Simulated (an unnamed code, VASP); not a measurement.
# Si4O7: VASP beside the unnamed code

INCAR

```
SYSTEM = Si4O7
ALGO = Normal
EDIFF = 1E-6
ENCUT = 520
ISIF = 2
ISMEAR = 0
LASPH = .TRUE.
LCHARG = .TRUE.
LELF = .TRUE.
LREAL = .FALSE.
LVHAR = .TRUE.
LWAVE = .FALSE.
NBANDS = 40
NELM = 80
PREC = Accurate
SIGMA = 0.05
```

File KPOINTS:

```
k-points
0
G
  6 6 6
  0 0 0
```

Contents of POSCAR:

```
Si4O7
1.0
    0.0000000000      4.1548619959     -2.6614337333
    0.0000000000     -4.1548619959     -2.6614337333
   -4.1548619959      0.0000000000      2.6614337333
Si O
4 7
Direct
    0.2500000000      0.7500000000      0.5000000000
    0.7500000000      0.2500000000      0.5000000000
    0.0000000000      0.0000000000      1.0000000000
    0.5000000000      0.5000000000      1.0000000000
    1.0000000000      0.3055647994      0.3055647994
    0.5555647994      0.7500000000      0.8055647994
    0.0555647994      0.2500000000      0.8055647994
    0.0000000000      0.6944352006      0.6944352006
    0.4149061050      0.0972176003      0.5121237053
    0.9444352006      0.7500000000      0.1944352006
    0.4444352006      0.2500000000      0.1944352006
```

Input for the unnamed code:

```yaml
crystal:
  lattice:
    - [0.0, 4.1548619959, -2.6614337333]
    - [0.0, -4.1548619959, -2.6614337333]
    - [-4.1548619959, 0.0, 2.6614337333]
  atoms:
    - { symbol: Si, position: [0.25, 0.75, 0.5] }
    - { symbol: Si, position: [0.75, 0.25, 0.5] }
    - { symbol: Si, position: [0.0, 0.0, 1.0] }
    - { symbol: Si, position: [0.5, 0.5, 1.0] }
    - { symbol: O, position: [1.0, 0.3055647994, 0.3055647994] }
    - { symbol: O, position: [0.5555647994, 0.75, 0.8055647994] }
    - { symbol: O, position: [0.0555647994, 0.25, 0.8055647994] }
    - { symbol: O, position: [0.0, 0.6944352006, 0.6944352006] }
    - { symbol: O, position: [0.414906105, 0.0972176003, 0.5121237053] }
    - { symbol: O, position: [0.9444352006, 0.75, 0.1944352006] }
    - { symbol: O, position: [0.4444352006, 0.25, 0.1944352006] }
basis:
  ecutwfc: 420
kpoints:
  mp_grid: { grid: [6, 6, 6] }
hamiltonian:
  xc: lda
  pseudopotentials: { kind: paw, paw: { folder: soft_1 } }
scf:
  occupations: { method: gaussian, width: 0.05 }
output:
  forces: true
  stress: true
  eigenvalues: true
  write_density: true
  write_potential: true
  elf: true
  volumetric_format: npy
```

Change from the starting cell: O vacancy; atom 9 moved 0.250 of the way to it and -0.500 Å across, host rigid.

Alike in both runs: task single point; functional LDA; k mesh 6 × 6 × 6; occupations gaussian, width 0.05 eV; no spin polarisation.

```csv
,VASP,unnamed code
version,VASP 6.6.1,unnamed code
potentials or method,"VASP PAW LDA potentials, release 64 (Si, O), cutoff 520 eV","scalar-relativistic, plane waves, PAW"
valence electrons in the cell,58,58
```

VASP gave:

```
gap on the k mesh at the Fermi level (eV)                     : 0.90
least direct gap on the mesh (eV)                             : 1.53
pressure (GPa)                                                : 18.3
traceless stress, the component that is largest in VASP (GPa) : 15.55
rms of the force components (eV/Å)                            : 2.836
```

Q: Estimate the unnamed code's values.

A: gap on the k mesh at the Fermi level (eV): 0.90; least direct gap on the mesh (eV): 1.53; pressure (GPa): 17.3; traceless stress, the component that is largest in VASP (GPa): 14.71; rms of the force components (eV/Å): 2.825.

LDA's correlation is that of Perdew and Zunger in VASP and of Perdew and Wang (1992) in the unnamed code. Atom by atom the forces differ by 0.023 eV/Å (rms over components).

Run times:

|  | VASP | unnamed code |
| --- | --- | --- |
| wall time | not given | 10 s |
| run on | 1 core | 4 threads |
| processor | AMD EPYC 7R13 | Arm Neoverse V1 |
| launch command | `mpirun -np 1 vasp_std > vasp.out` | `dft run input.yaml --threads 4 --pin off --max-ram 8192MiB --backend cpu --events-out ev --progress --plain --runs-dir out` |

Each time is that of a single run on a shared host, so it is rough. A run may also have computed things that aren't shown. The unnamed code was a development build.
